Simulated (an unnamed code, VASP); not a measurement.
# Mn3Cu: VASP beside the unnamed code

```xyz
4
Lattice="3.4824 0.0000 0.0000 0.0000 3.4824 0.0000 0.0000 0.0000 3.4824" Properties=species:S:1:pos:R:3 pbc="T T T"
Mn    0.0000    1.7412    1.7412
Mn    1.7412    0.0000    1.7412
Mn    1.7412    1.7412    0.0000
Cu    0.0000    0.0000    0.0000
```

Alike in both runs: task single point; functional r2SCAN; k mesh 12 × 12 × 12; occupations gaussian, width 0.1 eV; collinear spin.

|  | VASP | unnamed code |
| --- | --- | --- |
| version | VASP 6.6.1 | unnamed code |
| potentials or method | VASP PAW PBE potentials, release 64 (Mn_pv, Cu) | scalar-relativistic, plane waves, PAW |
| plane-wave cutoff (eV) | 520 | 500 |
| valence electrons in the cell | 50 | 64 |

|  | VASP | unnamed code | unnamed code less VASP |
| --- | --- | --- | --- |
| gap on the k mesh at the Fermi level (eV) | none | none | - |
| pressure (GPa) | 10.3 | 32.7 | +22.38 |
| net moment per atom (μB) | 0.78 | 1.82 | +1.045 |
| size of the moment on the site where the two differ most (μB) | 1.08 | 2.39 | +1.310 |

The net moments are unlike, so the other rows may belong to different states. VASP's potentials were made for PBE, not for r2SCAN. Site moments also hang on the region over which each program counts them. A gap of «none» marks a metal or a gap that the smearing closes. VASP's potentials hold 50 valence electrons a cell and the unnamed code's 64, so a difference there can come from the potentials and not from the codes. The unnamed code's warnings: stability check not made.

Cost of the runs:

- unnamed code: 86 s of wall time on 1 thread of an Intel Xeon at 2.7 GHz, started by `dft run input.yaml --threads 1 --pin off --max-ram 2560MiB --backend cpu --events-out ev --progress --plain --runs-dir out`.

Each time is that of a single run on a host shared with other jobs, which can slow it. A run may also have computed things that aren't shown. The unnamed code was a development build.
